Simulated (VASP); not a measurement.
Input of a VASP 6.6.1 run:

The input INCAR:

```
PREC = Accurate
ENCUT = 500
EDIFF = 1E-6
ISMEAR = 0
SIGMA = 0.1
LREAL = F
LASPH = T
NELM = 120
ALGO = Normal
ISIF = 2
LWAVE = F
LCHARG = F
GGA = PE
NBANDS = 15
GGA_COMPAT = F
```

KPOINTS

```
regular mesh
0
Gamma
  16 16 16
```

Contents of POSCAR:

```
B2Pd
1.0
    0.0000000000      2.4631729805      2.4631729805
    2.4631729805      0.0000000000      2.4631729805
    2.4631729805      2.4631729805      0.0000000000
B Pd
2 1
Direct
    0.2500000000      0.2500000000      0.2500000000
    0.0000000000      0.0000000000      0.0000000000
    0.7500000000      0.7500000000      0.7500000000
```

Potentials or basis: VASP PAW PBE potentials, release 64 (B, Pd).

Run with:

```bash
$ cat potpaw_PBE.64/B/POTCAR potpaw_PBE.64/Pd/POTCAR > POTCAR
$ mpirun -np 1 vasp_std > vasp.out
```

(1) Predict the band gap on the k mesh.

(2) Predict the pressure.

Answers

(1) zero (bands 8 and 9 overlap by 3.59 eV).

(2) 0.1 GPa.

Timing: the PBE single point behind this (3 atoms in its input) needed 33 s on one MPI rank of Intel Xeon 8481C. The host was shared with other jobs.
